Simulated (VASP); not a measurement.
A run of VASP 6.6.1 is set up as follows.

The input POSCAR:

```
In2O3
1.0
    2.7538210395      1.5899193184      4.7572533666
   -2.7538210395      1.5899193184      4.7572533666
    0.0000000000     -3.1798386370      4.7572533665
In O
4 6
Direct
    0.8582639034      0.8582639034      0.8582639034
    0.3582639034      0.3582639034      0.3582639034
    0.1417360966      0.1417360966      0.1417360966
    0.6417360966      0.6417360966      0.6417360966
    0.4539076907      0.0460923093      0.7500000000
    0.0460923093      0.7500000000      0.4539076907
    0.5460923093      0.9539076907      0.2500000000
    0.2500000000      0.5460923093      0.9539076907
    0.9539076907      0.2500000000      0.5460923093
    0.7500000000      0.4539076907      0.0460923093
```

The input INCAR.step1:

```
PREC     = Accurate       # precision mode
ENCUT    = 520            # plane-wave cutoff, eV
ISMEAR   = 0              # smearing method
SIGMA    = 0.01           # smearing width, eV
LREAL    = F              # projectors in reciprocal space
LASPH    = T              # aspherical terms in the spheres
NELM     = 100            # most SCF steps
NBANDS   = 55             # bands
GGA      = PE             # functional
ALGO     = Normal         # electronic algorithm
EDIFF    = 1E-4           # SCF threshold, eV
LWAVE    = T              # write WAVECAR
LCHARG   = F              # write CHGCAR
```

File INCAR.step2:

```
PREC     = Accurate       # precision mode
ENCUT    = 520            # plane-wave cutoff, eV
EDIFF    = 1E-6           # SCF threshold, eV
ISMEAR   = 0              # smearing method
SIGMA    = 0.01           # smearing width, eV
LREAL    = F              # projectors in reciprocal space
LASPH    = T              # aspherical terms in the spheres
NELM     = 100            # most SCF steps
ALGO     = Normal         # electronic algorithm
ISIF     = 2              # what is computed and relaxed
LWAVE    = F              # write WAVECAR
LCHARG   = T              # write CHGCAR
METAGGA  = R2SCAN         # meta-GGA
LMIXTAU  = T            
LELF     = T              # ELF
LVHAR    = T            
NBANDS   = 55             # bands
ISTART   = 1
```

The input KPOINTS:

```
Automatic mesh
0
Gamma
  6 6 6
```

Potentials or basis: VASP PAW PBE potentials, release 64 (In_d, O).

Command:

```bash
$ cat potpaw_PBE.64/In_d/POTCAR potpaw_PBE.64/O/POTCAR > POTCAR
$ cp INCAR.step1 INCAR
$ mpirun -np 1 vasp_std > vasp.out
$ cp INCAR.step2 INCAR
$ mpirun -np 1 vasp_std > vasp.out
```

Q: Estimate the pressure.

A: 4.4 GPa.

Q: Predict the largest force.

A: 0.026 eV/Å.

Q: What does it give for the band gap on the k mesh?

A: 1.90 eV (least direct gap 1.96 eV).

Forces in eV/Å, atoms in the order of the input:
```
In   0.000  0.000  0.026
In   0.000  0.000  0.026
In   0.000  0.000 -0.026
In   0.000  0.000 -0.026
O   -0.007  0.000  0.000
O    0.003  0.006  0.000
O    0.007  0.000  0.000
O   -0.003  0.006  0.000
O   -0.003 -0.006  0.000
O    0.003 -0.006  0.000
```

Caveat: the cell differs from its parent crystal (uniaxial z strain -2.0%); the cell stands under pressure; the PAW data sets were made with another functional, which shifts forces and pressure a little; spin-orbit coupling is left out, which moves the levels of the heavy elements. A k mesh can miss the band edges.

Timing: the r2SCAN single point behind this (10 atoms in its input) took 13 min (wall time) on one MPI rank of Intel Xeon 6975P-C (Granite Rapids). The host was shared with other jobs, which can slow a run.
